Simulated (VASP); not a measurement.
# Li6TeAs6 (R-3) in VASP: single point with PBE

Aim: the single point of Li6TeAs6 with PBE.

Program: VASP 6.6.1. These are calculated values, not measurements. Logs are shortened: lines on timing, memory, paths and dates and some standing lists are left out, and cuts for length are marked.

### 1 The cell of the first run

Symmetry: R-3, No. 148, trigonal system. The conventional cell has a = 9.157 Å, b = 9.157 Å, c = 8.040 Å, α = 90.00°, β = 90.00°, γ = 120.00°. Within 2.8 Å of Li (site symmetry 1) lie 4 As at 2.10 to 2.21 Å and 1 Te at 2.15 Å and 3 Li at 2.36 Å. Within 2.8 Å of As (site symmetry 1) lie 4 Li at 2.10 to 2.21 Å and 1 Te at 2.38 Å. Te (site symmetry -3) has 6 Li at 2.15 Å and 6 As at 2.38 Å within 2.8 Å.

### 2 Single point, PBE

The input, INCAR:

```
  PREC = Accurate
  ENCUT = 520
  EDIFF = 1E-7
  ISMEAR = 0
  SIGMA = 0.054
  LREAL = F
  LASPH = T
  NELM = 60
  ALGO = Normal
  ISIF = 2
  LWAVE = F
  LCHARG = F
  GGA = PE
  NBANDS = 39
```

The input, KPOINTS:

```
Automatic mesh
0
Gamma
  5 5 5
```

The input, POSCAR:

```
Li6TeAs6
1.0
    4.5782670000      2.6432590000      2.6800030000
   -4.5782670000      2.6432590000      2.6800030000
    0.0000000000     -5.2865290000      2.6800030000
Li As Te
6 6 1
Direct
    0.1200000000      0.9900000000      0.6800000000
    0.6800000000      0.1200000000      0.9900000000
    0.9900000000      0.6800000000      0.1200000000
    0.8800000000      0.0100000000      0.3200000000
    0.3200000000      0.8800000000      0.0100000000
    0.0100000000      0.3200000000      0.8800000000
    0.3600000000      0.2400000000      0.9700000000
    0.9700000000      0.3600000000      0.2400000000
    0.2400000000      0.9700000000      0.3600000000
    0.6400000000      0.7600000000      0.0300000000
    0.0300000000      0.6400000000      0.7600000000
    0.7600000000      0.0300000000      0.6400000000
    0.0000000000      0.0000000000      0.0000000000
```

Potentials or basis: VASP PAW PBE potentials, release 64 (Li_sv, As, Te).

Run with:

```console
> cat potpaw_PBE.64/Li_sv/POTCAR potpaw_PBE.64/As/POTCAR potpaw_PBE.64/Te/POTCAR > POTCAR
> mpirun -np 1 vasp_std > vasp.out
```

OUTCAR:

```text
PREC = Accurate
   ENCUT = 520
   EDIFF = 1E-7
   ISMEAR = 0
   LREAL = F
   LASPH = T
   NELM = 60
   ISIF = 2
   GGA = PE

 ion  position               nearest neighbor table
   1  0.120  0.990  0.680-   7 2.10   9 2.14  13 2.15  12 2.16  11 2.21   6 2.36   5 2.36   4 2.36

   2  0.680  0.120  0.990-   8 2.10   7 2.14  13 2.15  10 2.16  12 2.21   6 2.36   4 2.36   5 2.36

   3  0.990  0.680  0.120-   9 2.10   8 2.14  13 2.15  11 2.16  10 2.21   5 2.36   4 2.36   6 2.36

   4  0.880  0.010  0.320-  10 2.10  12 2.14  13 2.15   9 2.16   8 2.21   3 2.36   2 2.36   1 2.36

   5  0.320  0.880  0.010-  11 2.10  10 2.14  13 2.15   7 2.16   9 2.21   3 2.36   1 2.36   2 2.36

   6  0.010  0.320  0.880-  12 2.10  11 2.14  13 2.15   8 2.16   7 2.21   2 2.36   1 2.36   3 2.36

   7  0.360  0.240  0.970-   1 2.10   2 2.14   5 2.16   6 2.21  13 2.38
   8  0.970  0.360  0.240-   2 2.10   3 2.14   6 2.16   4 2.21  13 2.38
   9  0.240  0.970  0.360-   3 2.10   1 2.14   4 2.16   5 2.21  13 2.38
  10  0.640  0.760  0.030-   4 2.10   5 2.14   2 2.16   3 2.21  13 2.38
  11  0.030  0.640  0.760-   5 2.10   6 2.14   3 2.16   1 2.21  13 2.38
  12  0.760  0.030  0.640-   6 2.10   4 2.14   1 2.16   2 2.21  13 2.38
  13  0.000  0.000  0.000-   3 2.15   6 2.15   5 2.15   2 2.15   1 2.15   4 2.15   7 2.38  10 2.38
                             8 2.38  11 2.38   9 2.38  12 2.38

  LATTYP: Found a trigonal (rhomboedric) cell.
 ALAT       =     5.9270401507
 COS(alpha) =    -0.1933188456

  Lattice vectors:

 A1 = (   4.5782670000,   2.6432590000,   2.6800030000)
 A2 = (  -4.5782670000,   2.6432590000,   2.6800030000)
 A3 = (   0.0000000000,  -5.2865290000,   2.6800030000)

Analysis of symmetry for initial positions (statically):
=====================================================================
 Subroutine PRICEL returns:
 Original cell was already a primitive cell.

 Routine SETGRP: Setting up the symmetry group for a
 trigonal (rhombohedral) supercell.

 Subroutine GETGRP returns: Found  6 space group operations
 (whereof  6 operations were pure point group operations)
 out of a pool of 12 trial point group operations.

The static configuration has the point symmetry S_6 .

Analysis of symmetry for dynamics (positions and initial velocities):
=====================================================================
 Subroutine PRICEL returns:
 Original cell was already a primitive cell.

 Routine SETGRP: Setting up the symmetry group for a
 trigonal (rhombohedral) supercell.

 Subroutine GETGRP returns: Found  6 space group operations
 (whereof  6 operations were pure point group operations)
 out of a pool of 12 trial point group operations.

The dynamic configuration has the point symmetry S_6 .

 Subroutine INISYM returns: Found  6 space group operations
 (whereof  6 operations are pure point group operations),
 and found     1 'primitive' translations

----------------------------------------------------------------------------------------

                                     Primitive cell

  volume of cell :     194.5933

  direct lattice vectors                    reciprocal lattice vectors
     4.578267000  2.643259000  2.680003000     0.109211630  0.063053388  0.124378056
    -4.578267000  2.643259000  2.680003000    -0.109211630  0.063053388  0.124378056
     0.000000000 -5.286529000  2.680003000     0.000000000 -0.126106776  0.124377798

  length of vectors
     5.927036607  5.927036607  5.927040151     0.177123716  0.177123716  0.177123560

  position of ions in fractional coordinates (direct lattice)
     0.120000000  0.990000000  0.680000000
     0.680000000  0.120000000  0.990000000
     0.990000000  0.680000000  0.120000000
     0.880000000  0.010000000  0.320000000
     0.320000000  0.880000000  0.010000000
     0.010000000  0.320000000  0.880000000
     0.360000000  0.240000000  0.970000000
     0.970000000  0.360000000  0.240000000
     0.240000000  0.970000000  0.360000000
     0.640000000  0.760000000  0.030000000
     0.030000000  0.640000000  0.760000000
     0.760000000  0.030000000  0.640000000
     0.000000000  0.000000000  0.000000000

  ion indices of the primitive-cell ions
   primitive index   ion index
                 1           1
                 2           2
                 3           3
                 4           4
                 5           5
                 6           6
                 7           7
                 8           8
                 9           9
                10          10
                11          11
                12          12
                13          13

----------------------------------------------------------------------------------------

 KPOINTS: Automatic mesh

Automatic generation of k-mesh.
 Grid dimensions read from file:
 generate k-points for:    5    5    5

 Generating k-lattice:

  Cartesian coordinates                     Fractional coordinates (reciprocal lattice)
     0.021842326  0.012610678  0.024875611     0.200000000 -0.000000000 -0.000000000
    -0.021842326  0.012610678  0.024875611    -0.000000000  0.200000000 -0.000000000
     0.000000000 -0.025221355  0.024875560     0.000000000  0.000000000  0.200000000

  Length of vectors
     0.035424743  0.035424743  0.035424712

  Shift w.r.t. Gamma in fractional coordinates (k-lattice)
     0.000000000  0.000000000  0.000000000

 Subroutine IBZKPT returns following result:
 ===========================================

 Found     23 irreducible k-points:

 Following reciprocal coordinates:
            Coordinates               Weight
  0.000000  0.000000  0.000000      1.000000
  0.200000  0.000000  0.000000      6.000000
  0.400000  0.000000  0.000000      6.000000
  0.200000  0.200000  0.000000      6.000000
  0.400000  0.200000  0.000000      6.000000
 -0.400000 -0.000000 -0.200000      6.000000
[... 15 lines left out ...]
  0.400000  0.400000  0.400000      2.000000
 -0.400000  0.400000  0.400000      6.000000
   k-points           NKPTS =     23   k-points in BZ     NKDIM =     23   number of bands    NBANDS=     39
   number of dos      NEDOS =    301   number of ions     NIONS =     13
   total plane-waves  NPLWV = 110592
   dimension x,y,z NGX =    48 NGY =   48 NGZ =   48
   dimension x,y,z NGXF=    96 NGYF=   96 NGZF=   96
   ions per type =               6   6   1
   NGX,Y,Z   is equivalent  to a cutoff of  13.46, 13.46, 13.46 a.u.
   NGXF,Y,Z  is equivalent  to a cutoff of  26.93, 26.93, 26.93 a.u.
 SYSTEM =  unknown system
   PREC   = accura    normal or accurate (medium, high low for compatibility)
   ISTART =      0    job   : 0-new  1-cont  2-samecut
   ICHARG =      2    charge: 1-file 2-atom 10-const
   ISPIN  =      1    spin polarized calculation?
   LNONCOLLINEAR =      F non collinear calculations
   LSORBIT =      F    spin-orbit coupling
   LASPH  =      T    aspherical Exc in radial PAW
   ENCUT  =  520.0 eV  38.22 Ry    6.18 a.u.  11.02 11.02 11.02*2*pi/ulx,y,z
   NELM   =     60;   NELMIN=  2; NELMDL= -5     # of ELM steps
   EDIFF  = 0.1E-06   stopping-criterion for ELM
   LREAL  =      F    real-space projection
   EDIFFG = 0.1E-05   stopping-criterion for IOM
   NSW    =      0    number of steps for IOM
   IBRION =     -1    ionic relax: 0-MD 1-quasi-New 2-CG
   NFREE  =      0    steps in history (QN), initial steepest desc. (CG)
   ISIF   =      2    stress and relaxation
   ISYM   =      2    0-nonsym 1-usesym 2-fastsym
   POTIM  = 0.5000    time-step for ionic-motion
   TEBEG  =    0.0;   TEEND  =   0.0 temperature during run
   PSTRESS=    0.0 pullay stress
   NELECT =      54.0000    total number of electrons
   NUPDOWN=      -1.0000    fix difference up-down
   EMIN   =  10.00;   EMAX   =-10.00  energy-range for DOS
   EFERMI =   0.00;   METHOD = LEGACY
   ISMEAR =     0;   SIGMA  =   0.05  broadening in eV -4-tet -1-fermi 0-gaus
   EFERMI_NEDOS =   21; number of points for ismear=-14 and -15
   IALGO  =     38    algorithm
   IMIX   =      4    mixing-type and parameters
     AMIX     =   0.40;   BMIX     =  1.00
     AMIX_MAG =   1.60;   BMIX_MAG =  1.00
  volume/ion in A,a.u.               =      14.97       101.01
  Fermi-wavevector in a.u.,A,eV,Ry     =   1.067817  2.017881 15.513809  1.140233
  Thomas-Fermi vector in A             =   2.203445
   LORBIT       =      0    0 simple, 1 ext, 2 COOP (PROOUT), +10 PAW based schemes
   GGA     = PE    functional components
   LHFCALC =     F    Hartree Fock is set to
   AEXX    =    0.0000 exact exchange contribution
   IVDW    =     0    specifies the selected vdW correction
   LEPSILON=     F    determine dielectric tensor
   LRPA    =     F    only Hartree local field effects (RPA)
 non-spin polarized calculation
 Gauss-broadening in eV      SIGMA  =   0.05
  energy-cutoff  :      520.00
  volume of cell :      194.59
 maximum number of plane-waves:      5256
 NGX is ok and might be reduce to    48
   NGX = 23   NGY = 23   NGZ = 23

 number of electron      54.0000004 magnetization

 Free energy of the ion-electron system (eV)
  ---------------------------------------------------
  ext. energy  EPLUGINS =         0.00000000
  ---------------------------------------------------
  free energy    TOTEN  =       -24.95634317 eV

  energy without entropy =      -24.95110075  energy(sigma->0) =      -24.95372196

 E-fermi :   5.3258     XC(G=0):  -9.6921

 val. band max:        5.2975828391   @ k =  -0.4000   0.2000   0.2000
 cond. band min:       5.3405927911   @ k =   0.2000  -0.2000  -0.4000
 fundamental gap:      0.0430099521
 Fermi energy:         5.3258006963

 k-point     1 :       0.0000    0.0000    0.0000
  band No.  band energies     occupation
      1     -40.6931      2.00000
      2     -40.6022      2.00000
      3     -40.6022      2.00000
      4     -40.5854      2.00000
      5     -40.5854      2.00000
      6     -40.5139      2.00000
[... 31 lines left out ...]
     38      11.4462      0.00000
     39      11.4462      0.00000
[... 922 lines left out ...]
     38      11.4908      0.00000
     39      11.8710      0.00000

------------------------ aborting loop because EDIFF is reached ----------------------------------------

  FORCE on cell =-STRESS in cart. coord.  units (eV):
  Direction    XX          YY          ZZ          XY          YZ          ZX
  --------------------------------------------------------------------------------------
  -------------------------------------------------------------------------------------
  Total       61.0431029     61.0430559     63.4736684     -0.0000015     -0.0000868      0.0000000
  in kB      502.5962157    502.5958285    522.6081906     -0.0000121     -0.0007150      0.0000000
  external PRESSURE =     509.2667449 kB  Pullay stress =       0.0000000 kB

 VOLUME and BASIS-vectors are now :
 -----------------------------------------------------------------------------
  energy-cutoff  :      520.00
  volume of cell :      194.59
      direct lattice vectors                 reciprocal lattice vectors
     4.578267000  2.643259000  2.680003000     0.109211630  0.063053388  0.124378056
    -4.578267000  2.643259000  2.680003000    -0.109211630  0.063053388  0.124378056
     0.000000000 -5.286529000  2.680003000     0.000000000 -0.126106776  0.124377798

 POSITION                                       TOTAL-FORCE (eV/Angst)
 -----------------------------------------------------------------------------------
     -3.98309     -0.66082      4.79721         1.218248      2.523051     -1.248183
      2.56383     -3.11906      4.79721        -2.794150     -0.206489     -1.248183
      1.41926      3.77986      4.79721         1.575901     -2.316557     -1.248183
      3.98309      0.66081      3.24280        -1.218248     -2.523051      1.248183
     -2.56383      3.11905      3.24280         2.794150      0.206489      1.248183
     -1.41926     -3.77987      3.24280        -1.575901      2.316557      1.248183
      0.54939     -3.54198      4.20760        -0.966357      3.302398      5.362438
      2.79274      2.24677      4.20760        -2.376790     -2.488100      5.362438
     -3.34213      1.29519      4.20760         3.343147     -0.814321      5.362438
     -0.54939      3.54197      3.83240         0.966357     -3.302398     -5.362438
     -2.79274     -2.24678      3.83240         2.376790      2.488100     -5.362438
      3.34213     -1.29520      3.83240        -3.343147      0.814321     -5.362438
      0.00000      0.00000      0.00000         0.000000     -0.000000     -0.000000
 -----------------------------------------------------------------------------------
    total drift:                               -0.000000      0.000000     -0.000000

  FREE ENERGIE OF THE ION-ELECTRON SYSTEM (eV)
  ---------------------------------------------------
  free  energy   TOTEN  =       -24.9563431714 eV

  energy  without entropy=      -24.9511007458  energy(sigma->0) =      -24.95372196
```

It took 9.4 min on 1 thread of AMD EPYC 7R13 (Zen 3), shared host; peak memory 0.36 GiB.

What came out:

* Free energy: -24.9563 eV
* Largest force: 6.371 eV/Å
* Band gap on the k mesh: zero (band 27 reaches 5.56 eV, above the bottom of band 28 at 4.94 eV)

Forces on the atoms (eV/Å):
```
Li   1.218  2.523 -1.248
Li  -2.794 -0.206 -1.248
Li   1.576 -2.317 -1.248
Li  -1.218 -2.523  1.248
Li   2.794  0.206  1.248
Li  -1.576  2.317  1.248
As  -0.966  3.302  5.362
As  -2.377 -2.488  5.362
As   3.343 -0.814  5.362
As   0.966 -3.302 -5.362
As   2.377  2.488 -5.362
As  -3.343  0.814 -5.362
Te   0.000  0.000  0.000
```

Levels at points of the mesh, in eV from the Fermi level:
```
           k point  band 23  band 24  band 25  band 26  band 27  band 28  band 29  band 30  band 31  band 32
(0.00, 0.00, 0.00)    -2.48    -2.22    -1.12    -0.65     0.24     0.24     0.97     0.97     1.89     4.46
```

Caveat: the cutoff is under 1.25 times the usual one of these potentials, so pressure, stress and relaxed cells hold a basis-set (Pulay) error; spin-orbit coupling is left out, which moves the levels of the heavy elements; forces of over 1 eV/Å act on the atoms, so gaps and moduli don't describe the material at rest.
